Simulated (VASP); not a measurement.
# AcSe (Pm-3m) in VASP: single point with PBE

Aim: the single point of AcSe with PBE.

Program: VASP 6.6.1. These are calculated values, not measurements. Logs are shortened: lines on timing, memory, paths and dates and some standing lists are left out, and cuts for length are marked.

## 1. The cell of the first run

Symmetry: Pm-3m, No. 221, cubic system. Conventional cell: a = 3.847 Å, b = 3.847 Å, c = 3.847 Å, α = 90.00°, β = 90.00°, γ = 90.00°. Within 4.4 Å of Ac (site symmetry m-3m) lie 8 Se at 3.33 Å and 6 Ac at 3.85 Å. Within 4.4 Å of Se (site symmetry m-3m) lie 8 Ac at 3.33 Å and 6 Se at 3.85 Å.

## 2. Single point, PBE, non-collinear spin, zero start, spin-orbit coupling

POSCAR reads:

```
AcSe
1.0
    3.8473810698      0.0000000000      0.0000000000
    0.0000000000      3.8473810698      0.0000000000
    0.0000000000      0.0000000000      3.8473810698
Ac Se
1 1
Direct
    0.0000000000      0.0000000000      0.0000000000
    0.5000000000      0.5000000000      0.5000000000
```

INCAR.step1 reads:

```
SYSTEM = AcSe
PREC = Accurate
ENCUT = 400
EDIFF = 1E-6
ISMEAR = 0
SIGMA = 0.05
LREAL = .False.
LASPH = .True.
NELM = 200
ALGO = Normal
ISIF = 2
LWAVE = .False.
LCHARG = .True.
MAGMOM = 0 0 0 0 0 0
LSORBIT = .True.
GGA_COMPAT = .False.
LORBMOM = .True.
LMAXMIX = 6
GGA = PE
NBANDS = 29
NEDOS = 2001
LORBIT = 11
```

KPOINTS.step1 reads:

```
Automatic mesh
0
Gamma
  10 10 10
  0 0 0
```

INCAR.step2 reads:

```
SYSTEM = AcSe
PREC = Accurate
ENCUT = 400
EDIFF = 1E-6
ISMEAR = -5
SIGMA = 0.05
LREAL = .False.
LASPH = .True.
NELM = 200
ALGO = Normal
ISIF = 2
LWAVE = .False.
LCHARG = .False.
MAGMOM = 0 0 0 0 0 0
LORBIT = 10
LSORBIT = .True.
GGA_COMPAT = .False.
LORBMOM = .True.
LMAXMIX = 6
GGA = PE
NEDOS = 1001
ICHARG = 11
```

KPOINTS.step2 reads:

```
Automatic mesh
0
Gamma
  15 15 15
  0 0 0
```

Potentials or basis: VASP PAW PBE potentials, release 64 (Ac, Se).

Started as:

```console
> cat potpaw_PBE.64/Ac/POTCAR potpaw_PBE.64/Se/POTCAR > POTCAR
> cp INCAR.step1 INCAR
> cp KPOINTS.step1 KPOINTS
> mpirun -np 1 vasp_ncl > vasp.out
> cp INCAR.step2 INCAR
> cp KPOINTS.step2 KPOINTS
> mpirun -np 1 vasp_ncl > vasp.out
```

OUTCAR:

```text
SYSTEM = AcSe
   PREC = Accurate
   ENCUT = 400
   EDIFF = 1E-6
   ISMEAR = -5
   LREAL = .False.
   LASPH = .True.
   NELM = 200
   ISIF = 2
   LORBIT = 10
   LSORBIT = .True.
   GGA = PE
   ICHARG = 11

 ion  position               nearest neighbor table
   1  0.000  0.000  0.000-
   2  0.500  0.500  0.500-

  LATTYP: Found a simple cubic cell.
 ALAT       =     3.8473810698

  Lattice vectors:

 A1 = (   3.8473810698,   0.0000000000,   0.0000000000)
 A2 = (   0.0000000000,   3.8473810698,   0.0000000000)
 A3 = (   0.0000000000,   0.0000000000,   3.8473810698)

Analysis of symmetry for initial positions (statically):
=====================================================================
 Subroutine PRICEL returns:
 Original cell was already a primitive cell.

 Routine SETGRP: Setting up the symmetry group for a
 simple cubic supercell.

 Subroutine GETGRP returns: Found 48 space group operations
 (whereof 48 operations were pure point group operations)
 out of a pool of 48 trial point group operations.

The static configuration has the point symmetry O_h .

Analysis of symmetry for dynamics (positions and initial velocities):
=====================================================================
 Subroutine PRICEL returns:
 Original cell was already a primitive cell.

 Routine SETGRP: Setting up the symmetry group for a
 simple cubic supercell.

 Subroutine GETGRP returns: Found 48 space group operations
 (whereof 48 operations were pure point group operations)
 out of a pool of 48 trial point group operations.

The dynamic configuration has the point symmetry O_h .

Analysis of structural, dynamic, and magnetic symmetry:
=====================================================================
 Subroutine PRICEL returns:
 Original cell was already a primitive cell.

 Routine SETGRP: Setting up the symmetry group for a
 simple cubic supercell.

 Subroutine GETGRP returns: Found 48 space group operations
 (whereof 48 operations were pure point group operations)
 out of a pool of 48 trial point group operations.

The overall configuration has the point symmetry O_h .

 Subroutine INISYM returns: Found 48 space group operations
 (whereof 48 operations are pure point group operations),
 and found     1 'primitive' translations

----------------------------------------------------------------------------------------

                                     Primitive cell

  volume of cell :      56.9502

  direct lattice vectors                    reciprocal lattice vectors
     3.847381070  0.000000000  0.000000000     0.259917066  0.000000000  0.000000000
     0.000000000  3.847381070  0.000000000     0.000000000  0.259917066  0.000000000
     0.000000000  0.000000000  3.847381070     0.000000000  0.000000000  0.259917066

  length of vectors
     3.847381070  3.847381070  3.847381070     0.259917066  0.259917066  0.259917066

  position of ions in fractional coordinates (direct lattice)
     0.000000000  0.000000000  0.000000000
     0.500000000  0.500000000  0.500000000

  ion indices of the primitive-cell ions
   primitive index   ion index
                 1           1
                 2           2

----------------------------------------------------------------------------------------

 KPOINTS: Automatic mesh

Automatic generation of k-mesh.
 Grid dimensions read from file:
 generate k-points for:   15   15   15

[... 98 lines left out ...]
  volume of cell :       56.95
 maximum number of plane-waves:      2104
 NGX is ok and might be reduce to    28

 number of electron      16.9999999 magnetization      -0.0000000      0.0000000      0.0000000

 Free energy of the ion-electron system (eV)
  ---------------------------------------------------
  ext. energy  EPLUGINS =         0.00000000
  ---------------------------------------------------
  free energy    TOTEN  =       -12.68049336 eV

  energy without entropy =      -12.68049336  energy(sigma->0) =      -12.68049336

 E-fermi :   7.7012     XC(G=0): -10.2902

 val. band max:        7.7010577856   @ k =   0.3333   0.2000   0.0667
 cond. band min:       7.6759645741   @ k =   0.4667   0.3333   0.1333
 fundamental gap:     -0.0250932115
 Fermi energy:         7.7012314423

 k-point     1 :       0.0000    0.0000    0.0000
  band No.  band energies     occupation
      1     -28.1282      1.00000
      2     -28.1282      1.00000
      3     -11.8141      1.00000
      4     -11.8141      1.00000
      5      -6.4198      1.00000
      6      -6.4198      1.00000
[... 637 lines left out ...]
     23      10.3491      0.00000
     24      10.3491      0.00000

 [... further k-points ...]

------------------------ aborting loop because EDIFF is reached ----------------------------------------

  FORCE on cell =-STRESS in cart. coord.  units (eV):
  Direction    XX          YY          ZZ          XY          YZ          ZX
  --------------------------------------------------------------------------------------
  -------------------------------------------------------------------------------------
  Total       -0.0493967     -0.0493967     -0.0493967      0.0000000     -0.0000000     -0.0000000
  in kB       -1.3896750     -1.3896750     -1.3896750      0.0000000     -0.0000000     -0.0000000
  external PRESSURE =      -1.3896750 kB  Pullay stress =       0.0000000 kB

 VOLUME and BASIS-vectors are now :
 -----------------------------------------------------------------------------
  energy-cutoff  :      400.00
  volume of cell :       56.95
      direct lattice vectors                 reciprocal lattice vectors
     3.847381070  0.000000000  0.000000000     0.259917066  0.000000000  0.000000000
     0.000000000  3.847381070  0.000000000     0.000000000  0.259917066  0.000000000
     0.000000000  0.000000000  3.847381070     0.000000000  0.000000000  0.259917066

 POSITION                                       TOTAL-FORCE (eV/Angst)
 -----------------------------------------------------------------------------------
      0.00000      0.00000      0.00000         0.000000      0.000000      0.000000
      1.92369      1.92369      1.92369         0.000000      0.000000      0.000000
 -----------------------------------------------------------------------------------
    total drift:                                0.000000      0.000000      0.000000

  FREE ENERGIE OF THE ION-ELECTRON SYSTEM (eV)
  ---------------------------------------------------
  free  energy   TOTEN  =       -12.6804933556 eV

  energy  without entropy=      -12.6804933556  energy(sigma->0) =      -12.68049336

 orbital moment (x)

 # of ion     p       d       f       tot
 ------------------------------------------------
  1         0.000  -0.000  -0.000  -0.000
  2         0.000  -0.000   0.000  -0.000
 ------------------------------------------------
            0.000  -0.000  -0.000  -0.000

 orbital moment (y)

 # of ion     p       d       f       tot
 ------------------------------------------------
  1         0.000   0.000   0.000   0.000
  2         0.000  -0.000   0.000  -0.000
 ------------------------------------------------
            0.000   0.000   0.000   0.000

 orbital moment (z)

 # of ion     p       d       f       tot
 ------------------------------------------------
  1         0.000   0.000  -0.000  -0.000
  2         0.000   0.000   0.000   0.000
 ------------------------------------------------
            0.000   0.000  -0.000  -0.000

 Spin-Orbit-Coupling matrix elements

 Ion:    1  E_soc:     -3.7051023
 l=   1
     0.0000000    -0.6100116    -0.6100116
    -0.6100116     0.0000000    -0.6100116
    -0.6100116    -0.6100116     0.0000000
 l=   2
     0.0000000    -0.0007854     0.0000000    -0.0007854    -0.0065937
    -0.0007854     0.0000000    -0.0049453    -0.0007854    -0.0016484
     0.0000000    -0.0049453     0.0000000    -0.0049453     0.0000000
    -0.0007854    -0.0007854    -0.0049453     0.0000000    -0.0016484
    -0.0065937    -0.0016484     0.0000000    -0.0016484     0.0000000
 l=   3
     0.0000000    -0.0000252     0.0000000     0.0000000     0.0000000    -0.0000079    -0.0000568
    -0.0000252     0.0000000    -0.0000420     0.0000000    -0.0000420    -0.0000672    -0.0000252
     0.0000000    -0.0000420     0.0000000    -0.0000409    -0.0000023    -0.0000102     0.0000000
     0.0000000     0.0000000    -0.0000409     0.0000000    -0.0000409     0.0000000     0.0000000
     0.0000000    -0.0000420    -0.0000023    -0.0000409     0.0000000    -0.0000102     0.0000000
    -0.0000079    -0.0000672    -0.0000102     0.0000000    -0.0000102     0.0000000    -0.0000079
    -0.0000568    -0.0000252     0.0000000     0.0000000     0.0000000    -0.0000079     0.0000000

 Ion:    2  E_soc:     -0.0418430
 l=   1
     0.0000000    -0.0069874    -0.0069874
    -0.0069874     0.0000000    -0.0069874
    -0.0069874    -0.0069874     0.0000000
 l=   2
     0.0000000     0.0000043     0.0000000     0.0000043     0.0000093
     0.0000043     0.0000000     0.0000069     0.0000043     0.0000023
     0.0000000     0.0000069     0.0000000     0.0000069     0.0000000
     0.0000043     0.0000043     0.0000069     0.0000000     0.0000023
     0.0000093     0.0000023     0.0000000     0.0000023     0.0000000
 l=   3
     0.0000000     0.0000000     0.0000000     0.0000000     0.0000000     0.0000000     0.0000000
     0.0000000     0.0000000     0.0000000     0.0000000     0.0000000     0.0000000     0.0000000
     0.0000000     0.0000000     0.0000000     0.0000000     0.0000000     0.0000000     0.0000000
     0.0000000     0.0000000     0.0000000     0.0000000     0.0000000     0.0000000     0.0000000
     0.0000000     0.0000000     0.0000000     0.0000000     0.0000000     0.0000000     0.0000000
     0.0000000     0.0000000     0.0000000     0.0000000     0.0000000     0.0000000     0.0000000
     0.0000000     0.0000000     0.0000000     0.0000000     0.0000000     0.0000000     0.0000000

 total charge

# of ion       s       p       d       f       tot
--------------------------------------------------
    1        2.055   5.597   0.670   0.084   8.407
    2        1.437   2.404   0.023   0.000   3.864
--------------------------------------------------
tot          3.492   8.001   0.693   0.084  12.271

 magnetization (x)

# of ion       s       p       d       f       tot
--------------------------------------------------
    1        0.000   0.000   0.000   0.000   0.000
    2        0.000   0.000  -0.000   0.000  -0.000
--------------------------------------------------
tot          0.000   0.000   0.000   0.000   0.000

 magnetization (y)

# of ion       s       p       d       f       tot
--------------------------------------------------
    1        0.000   0.000   0.000   0.000   0.000
    2        0.000   0.000  -0.000   0.000  -0.000
--------------------------------------------------
tot          0.000   0.000  -0.000   0.000   0.000

 magnetization (z)

# of ion       s       p       d       f       tot
--------------------------------------------------
    1        0.000  -0.000   0.000   0.000  -0.000
    2       -0.000   0.000   0.000   0.000   0.000
--------------------------------------------------
tot         -0.000  -0.000   0.000   0.000  -0.000
```

It took 11 min on 1 thread of AMD EPYC 7R13, shared host; peak memory 0.38 GiB.

Results:

- Net moment: 0.00 μB per cell
- Valence electrons inside the program's atomic spheres: Ac 8.41; Se 3.86

Moments on the atoms (μB; x, y, z):
```
Ac  0.00 0.00 0.00
Se  0.00 0.00 0.00
```
